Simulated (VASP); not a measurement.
Write the native input for VASP 6.6.1 that does the following.

```yaml
Task: single point
Functional: PBE
Dispersion: D3(BJ)
Potentials_or_basis: VASP PAW PBE potentials, release 64 (Hf_pv, S, Se)
Cutoff: 400 eV
k_mesh: 9 × 9 × 1
Occupations: gaussian, width 0.02 eV
Spin: no spin polarisation
Dipole_correction: yes
Further_INCAR_settings: ALGO = Normal; EDIFF = 1e-06; NBANDS = 18; NELMDL = -8
```

The structure of HfSeS lies in POSCAR:

```
HfSeS
1.0
    3.6140000000      0.0000000000      0.0000000000
   -1.8070000000      3.1298158093      0.0000000000
    0.0000000000      0.0000000000     32.0000000000
Hf S Se
1 1 1
Direct
    0.0000000000      0.0000000000      0.5023532177
    0.3333333333      0.6666666667      0.5451900676
    0.6666666667      0.3333333333      0.4523775676
```

One way to write it, as run:

INCAR

```
SYSTEM = HfSeS
ALGO = Normal ; DIPOL = 0.5 0.5 0.500
EDIFF = 1E-6 ; ENCUT = 400
GGA = PE ; GGA_COMPAT = .False.
IDIPOL = 3 ; ISIF = 2
ISMEAR = 0 ; IVDW = 12
LASPH = .True. ; LCHARG = .False.
LDIPOL = .True. ; LREAL = .False.
LWAVE = .False. ; NBANDS = 18
NELM = 120 ; NELMDL = -8
PREC = Accurate ; SIGMA = 0.02
```

KPOINTS

```
k-points
0
Gamma
  9 9 1
  0 0 0
```

Potentials or basis: VASP PAW PBE potentials, release 64 (Hf_pv, S, Se).

Command:

```bash
$ cat potpaw_PBE.64/Hf_pv/POTCAR potpaw_PBE.64/S/POTCAR potpaw_PBE.64/Se/POTCAR > POTCAR
$ mpirun -np 1 vasp_std > vasp.out
```

It gave:

| Item | Value |
| --- | --- |
| Largest force | 0.716 eV/Å |
| Band gap on the k mesh | 0.70 eV (least direct gap 1.58 eV) |
| Dispersion energy per atom | -0.252 eV |

Caveat: semilocal functionals underestimate gaps, and a narrow one can read as zero; spin-orbit coupling is left out, which moves the levels of the heavy elements.

Wall time 100 s on 1 thread of Intel Xeon 8481C, on a shared host, peak memory 0.35 GiB.
